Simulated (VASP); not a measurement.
# ZnSe in VASP: notebook

The runs below take ZnSe through single point, with PBE+D3(BJ).

All numbers are computed with VASP 6.6.1; they aren't measurements. Logs are shortened: lines on timing, memory, paths and dates and some standing lists are left out, and cuts for length are marked.

**1. The cell of the first run**

The cell holds a slab with vacuum, 4 atoms: a = 4.065 Å, b = 4.065 Å, c = 18.012 Å, α = 90.00°, β = 90.00°, γ = 120.00°.

**2. Single point, PBE+D3(BJ)**

Input file INCAR:

```
SYSTEM = ZnSe
  PREC = Accurate
  ENCUT = 400
  EDIFF = 1E-6
  ISMEAR = 0
  SIGMA = 0.05
  LREAL = .False.
  LASPH = .True.
  NELM = 120
  ALGO = Normal
  ISIF = 2
  LWAVE = .False.
  LCHARG = .False.
  LDIPOL = .True.
  IDIPOL = 3
  DIPOL = 0.5 0.5 0.357
  GGA = PE
  IVDW = 12
  NBANDS = 26
  GGA_COMPAT = .False.
  NELMDL = -8
```

Input file KPOINTS:

```
Automatic mesh
0
Gamma
  9 9 1
  0 0 0
```

Input file POSCAR:

```
ZnSe
1.0
    4.0653987105      0.0000000000      0.0000000000
   -2.0326993553      3.5207385598      0.0000000000
    0.0000000000      0.0000000000     18.0124956059
Zn Se
2 2
Direct
    0.3333333333      0.6666666667      0.2640526836
    0.6666666667      0.3333333333      0.4642607992
    0.6666666667      0.3333333333      0.2498265703
    0.3333333333      0.6666666667      0.4500346859
```

Potentials or basis: VASP PAW PBE potentials, release 64 (Zn, Se).

On the command line:

```sh
> cat potpaw_PBE.64/Zn/POTCAR potpaw_PBE.64/Se/POTCAR > POTCAR
> mpirun -np 1 vasp_std > vasp.out
```

OUTCAR:

```text
SYSTEM = ZnSe
   PREC = Accurate
   ENCUT = 400
   EDIFF = 1E-6
   ISMEAR = 0
   LREAL = .False.
   LASPH = .True.
   NELM = 120
   ISIF = 2
   GGA = PE
   IVDW = 12
   NELMDL = -8
 IVDW          = 12

 ion  position               nearest neighbor table
   1  0.333  0.667  0.264-   3 2.36   3 2.36   3 2.36
   2  0.667  0.333  0.464-   4 2.36   4 2.36   4 2.36
   3  0.667  0.333  0.250-   1 2.36   1 2.36   1 2.36
   4  0.333  0.667  0.450-   2 2.36   2 2.36   2 2.36

  LATTYP: Found a hexagonal cell.
 ALAT       =     4.0653987105
 C/A-ratio  =     4.4306836521

  Lattice vectors:

 A1 = (   4.0653987105,   0.0000000000,   0.0000000000)
 A2 = (  -2.0326993553,   3.5207385598,   0.0000000000)
 A3 = (   0.0000000000,   0.0000000000,  18.0124956059)

Analysis of symmetry for initial positions (statically):
=====================================================================
 Subroutine PRICEL returns:
 Original cell was already a primitive cell.

 Routine SETGRP: Setting up the symmetry group for a
 hexagonal supercell.

 Subroutine GETGRP returns: Found  6 space group operations
 (whereof  6 operations were pure point group operations)
 out of a pool of 24 trial point group operations.

The static configuration has the point symmetry C_3v.

Analysis of symmetry for dynamics (positions and initial velocities):
=====================================================================
 Subroutine PRICEL returns:
 Original cell was already a primitive cell.

 Routine SETGRP: Setting up the symmetry group for a
 hexagonal supercell.

 Subroutine GETGRP returns: Found  6 space group operations
 (whereof  6 operations were pure point group operations)
 out of a pool of 24 trial point group operations.

The dynamic configuration has the point symmetry C_3v.

 Subroutine INISYM returns: Found  6 space group operations
 (whereof  6 operations are pure point group operations),
 and found     1 'primitive' translations

----------------------------------------------------------------------------------------

                                     Primitive cell

  volume of cell :     257.8166

  direct lattice vectors                    reciprocal lattice vectors
     4.065398711  0.000000000  0.000000000     0.245978334  0.142015657  0.000000000
    -2.032699355  3.520738560  0.000000000     0.000000000  0.284031314  0.000000000
[... 81 lines left out ...]
   NFREE  =      0    steps in history (QN), initial steepest desc. (CG)
   ISIF   =      2    stress and relaxation
   ISYM   =      2    0-nonsym 1-usesym 2-fastsym
   POTIM  = 0.5000    time-step for ionic-motion
   TEBEG  =    0.0;   TEEND  =   0.0 temperature during run
   PSTRESS=    0.0 pullay stress
   NELECT =      36.0000    total number of electrons
   NUPDOWN=      -1.0000    fix difference up-down
   EMIN   =  10.00;   EMAX   =-10.00  energy-range for DOS
   EFERMI =   0.00;   METHOD = LEGACY
   ISMEAR =     0;   SIGMA  =   0.05  broadening in eV -4-tet -1-fermi 0-gaus
   EFERMI_NEDOS =   21; number of points for ismear=-14 and -15
   IALGO  =     38    algorithm
   IMIX   =      4    mixing-type and parameters
     AMIX     =   0.40;   BMIX     =  1.00
     AMIX_MAG =   1.60;   BMIX_MAG =  1.00
  volume/ion in A,a.u.               =      64.45       434.96
  Fermi-wavevector in a.u.,A,eV,Ry     =   0.849321  1.604985  9.814519  0.721347
  Thomas-Fermi vector in A             =   1.965124
   LORBIT       =      0    0 simple, 1 ext, 2 COOP (PROOUT), +10 PAW based schemes
   GGA     = PE    functional components
   LHFCALC =     F    Hartree Fock is set to
   AEXX    =    0.0000 exact exchange contribution
   IVDW    =    12    specifies the selected vdW correction
   LEPSILON=     F    determine dielectric tensor
   LRPA    =     F    only Hartree local field effects (RPA)
 non-spin polarized calculation
 Gauss-broadening in eV      SIGMA  =   0.05
  energy-cutoff  :      400.00
  volume of cell :      257.82
 maximum number of plane-waves:      4763
 NGX is ok and might be reduce to    28
   NGX = 13   NGY = 13   NGZ = 59

 number of electron      36.0000001 magnetization

 dipolmoment           0.000000      0.000000     -0.112214 electrons x Angstroem

 Free energy of the ion-electron system (eV)
  ---------------------------------------------------
  ext. energy  EPLUGINS =         0.00000000
  ---------------------------------------------------
  free energy    TOTEN  =       -11.15873290 eV

  energy without entropy =      -11.15873290  energy(sigma->0) =      -11.15873290

 E-fermi :  -2.7476     XC(G=0):  -4.0313

 val. band max:       -3.0111690597   @ k =   0.0000   0.0000   0.0000
 cond. band min:      -1.8125301171   @ k =   0.0000   0.0000   0.0000
 fundamental gap:      1.1986389426
 Fermi energy:        -2.7476346825

 k-point     1 :       0.0000    0.0000    0.0000
  band No.  band energies     occupation
      1     -16.1264      2.00000
      2     -15.2409      2.00000
      3     -10.1695      2.00000
      4     -10.1695      2.00000
      5      -9.7213      2.00000
      6      -9.7213      2.00000
[... 337 lines left out ...]
     25       4.7732      0.00000
     26       5.2364      0.00000

------------------------ aborting loop because EDIFF is reached ----------------------------------------

 vacuum level on the upper side and lower side of the slab       (xc-potential included)        -0.794         0.545

 Edisp (eV)   -0.80455

 E8    (eV) :    -0.3492

  FORCE on cell =-STRESS in cart. coord.  units (eV):
  Direction    XX          YY          ZZ          XY          YZ          ZX
  --------------------------------------------------------------------------------------
  -------------------------------------------------------------------------------------
  Total       0.35655     0.35655    -0.81061    -0.00000     0.00000     0.00000
  in kB       2.21576     2.21576    -5.03748    -0.00000     0.00000     0.00000
  external pressure =       -0.20 kB  Pullay stress =        0.00 kB

 VOLUME and BASIS-vectors are now :
 -----------------------------------------------------------------------------
  energy-cutoff  :      400.00
  volume of cell :      257.82
      direct lattice vectors                 reciprocal lattice vectors
     4.065398711  0.000000000  0.000000000     0.245978334  0.142015657  0.000000000
    -2.032699355  3.520738560  0.000000000     0.000000000  0.284031314  0.000000000
     0.000000000  0.000000000 18.012495606     0.000000000  0.000000000  0.055517016

 POSITION                                       TOTAL-FORCE (eV/Angst)
 -----------------------------------------------------------------------------------
     -0.00000      2.34716      4.75625        -0.000000      0.000000      0.230655
      2.03270      1.17358      8.36250         0.000000     -0.000000     -0.168103
      2.03270      1.17358      4.50000         0.000000     -0.000000     -0.039794
     -0.00000      2.34716      8.10625         0.000000     -0.000000     -0.022759
 -----------------------------------------------------------------------------------
    total drift:                                0.000000      0.000000      0.001669

  FREE ENERGIE OF THE ION-ELECTRON SYSTEM (eV)
  ---------------------------------------------------
  free  energy   TOTEN  =       -11.9632831637 eV

  energy  without entropy=      -11.9632831637  energy(sigma->0) =      -11.96328316

 vacuum level on the upper side and lower side of the slab         1.680         3.077
```

OSZICAR:

```text
N       E                     dE             d eps       ncg     rms          rms(c)
DAV:   1     0.198790238659E+03    0.19879E+03   -0.13129E+04   632   0.978E+02
DAV:   2     0.970889049092E+01   -0.18908E+03   -0.18428E+03   706   0.238E+02
DAV:   3    -0.114061752040E+02   -0.21115E+02   -0.20989E+02   718   0.840E+01
[... 17 lines left out ...]
DAV:  21    -0.111587206633E+02   -0.68201E-05   -0.21767E-07   570   0.278E-03    0.682E-04
DAV:  22    -0.111587296459E+02   -0.89826E-05   -0.31038E-07   538   0.356E-03    0.595E-04
DAV:  23    -0.111587307591E+02   -0.11133E-05   -0.36689E-08   580   0.154E-03    0.315E-04
DAV:  24    -0.111587320851E+02   -0.13260E-05   -0.34622E-08   488   0.881E-04    0.250E-04
DAV:  25    -0.111587328975E+02   -0.81246E-06   -0.19339E-08   504   0.676E-04
   1 F= -.11963283E+02 E0= -.11963283E+02  d E =-.599975E-15
```

It took 78 s on 1 thread of Intel Xeon Platinum 8559C (Emerald Rapids), shared host; peak memory 0.32 GiB.

What came out:

```
Free energy                : -11.9633 eV
Largest force              : 0.231 eV/Å
Band gap on the k mesh     : 1.20 eV
Dispersion energy per atom : -0.201 eV
```

Forces on the atoms (eV/Å):
```
Zn   0.000  0.000  0.231
Zn   0.000  0.000 -0.168
Se   0.000  0.000 -0.040
Se   0.000  0.000 -0.023
```

**3. Single point, PBE+D3(BJ)**

Input file INCAR:

```
SYSTEM = ZnSe
ALGO = Normal
DIPOL = 0.5 0.5 0.371
EDIFF = 1E-6
ENCUT = 400
GGA = PE
GGA_COMPAT = .FALSE.
IDIPOL = 3
ISIF = 2
ISMEAR = 0
IVDW = 12
LASPH = .TRUE.
LCHARG = .FALSE.
LDIPOL = .TRUE.
LREAL = .FALSE.
LWAVE = .FALSE.
NBANDS = 26
NELM = 120
NELMDL = -8
PREC = Accurate
SIGMA = 0.05
```

Input file KPOINTS:

```
k-points
0
G
  9 9 1
  0 0 0
```

Input file POSCAR:

```
ZnSe
1.0
    4.0653987105      0.0000000000      0.0000000000
   -2.0326993553      3.5207385598      0.0000000000
    0.0000000000      0.0000000000     18.0124956059
Zn Se
2 2
Direct
    0.3333333333      0.6666666667      0.2640526836
    0.6666666667      0.3333333333      0.4931296473
    0.6666666667      0.3333333333      0.2498265703
    0.3333333333      0.6666666667      0.4789035341
```

Potentials or basis: VASP PAW PBE potentials, release 64 (Zn, Se).

On the command line:

```sh
> cat potpaw_PBE.64/Zn/POTCAR potpaw_PBE.64/Se/POTCAR > POTCAR
> mpirun -np 1 vasp_std > vasp.out
```

It took 76 s on 1 thread of Intel Xeon Platinum 8559C (Emerald Rapids), shared host; peak memory 0.31 GiB.

It converged, with:

```
Free energy                : -11.8617 eV
Largest force              : 0.149 eV/Å
Band gap on the k mesh     : 1.23 eV
Dispersion energy per atom : -0.183 eV
```

Forces in eV/Å, atoms in the order of the input:
```
Zn   0.000  0.000  0.149
Zn   0.000  0.000 -0.097
Se   0.000  0.000  0.032
Se   0.000  0.000 -0.085
```

Levels at points of the mesh, in eV from the valence-band top:
| k point | band 16 | band 17 | band 18 | band 19 | band 20 | band 21 |
| --- | --- | --- | --- | --- | --- | --- |
| (0.00, 0.00, 0.00) | -0.71 | 0.00 | 0.00 | 1.23 | 1.95 | 4.29 |

**4. Single point, PBE+D3(BJ)**

Input file INCAR:

```
SYSTEM = ZnSe
PREC     = Accurate       ! precision mode
ENCUT    = 400            ! plane-wave cutoff, eV
EDIFF    = 1E-6           ! SCF threshold, eV
ISMEAR   = 0              ! smearing method
SIGMA    = 0.05           ! smearing width, eV
LREAL    = .False.        ! projectors in reciprocal space
LASPH    = .True.         ! aspherical terms in the spheres
NELM     = 120            ! most SCF steps
ALGO     = Normal         ! electronic algorithm
ISIF     = 2              ! what is computed and relaxed
LWAVE    = .False.        ! write WAVECAR
LCHARG   = .True.         ! write CHGCAR
LDIPOL   = .True.       
IDIPOL   = 3            
DIPOL    = 0.5 0.5 0.390
GGA      = PE             ! functional
IVDW     = 12             ! dispersion correction
LELF     = .True.         ! ELF
LVHAR    = .True.       
LVACPOTAV= .True.       
NBANDS   = 26             ! bands
GGA_COMPAT= .False.      
NELMDL   = -8
```

Input file KPOINTS:

```
Automatic mesh
0
Gamma
  9 9 1
  0 0 0
```

Input file POSCAR:

```
ZnSe
1.0
    4.0653987105      0.0000000000      0.0000000000
   -2.0326993553      3.5207385598      0.0000000000
    0.0000000000      0.0000000000     18.0124956059
Zn Se
2 2
Direct
    0.3333333333      0.6666666667      0.2640526836
    0.6666666667      0.3333333333      0.5308812180
    0.6666666667      0.3333333333      0.2498265703
    0.3333333333      0.6666666667      0.5166551047
```

On the command line:

```sh
> cat potpaw_PBE.64/Zn/POTCAR potpaw_PBE.64/Se/POTCAR > POTCAR
> mpirun -np 1 vasp_std > vasp.out
```

Wall time 70 s (1 thread of Intel Xeon Platinum 8559C (Emerald Rapids), shared host); peak memory 0.33 GiB.

Results (log left out):

- Free energy: -11.7629 eV
- Largest force: 0.077 eV/Å
- Band gap on the k mesh: 1.30 eV
- Dispersion energy per atom: -0.164 eV

Forces on the atoms (eV/Å):
```
Zn   0.000  0.000  0.077
Zn   0.000  0.000 -0.043
Se   0.000  0.000  0.032
Se   0.000  0.000 -0.067
```

Levels at points of the mesh, in eV from the valence-band top:
| k point | band 16 | band 17 | band 18 | band 19 | band 20 | band 21 |
| --- | --- | --- | --- | --- | --- | --- |
| (0.00, 0.00, 0.00) | -0.59 | 0.00 | 0.00 | 1.30 | 1.91 | 4.40 |

[end of part 1 of 2]
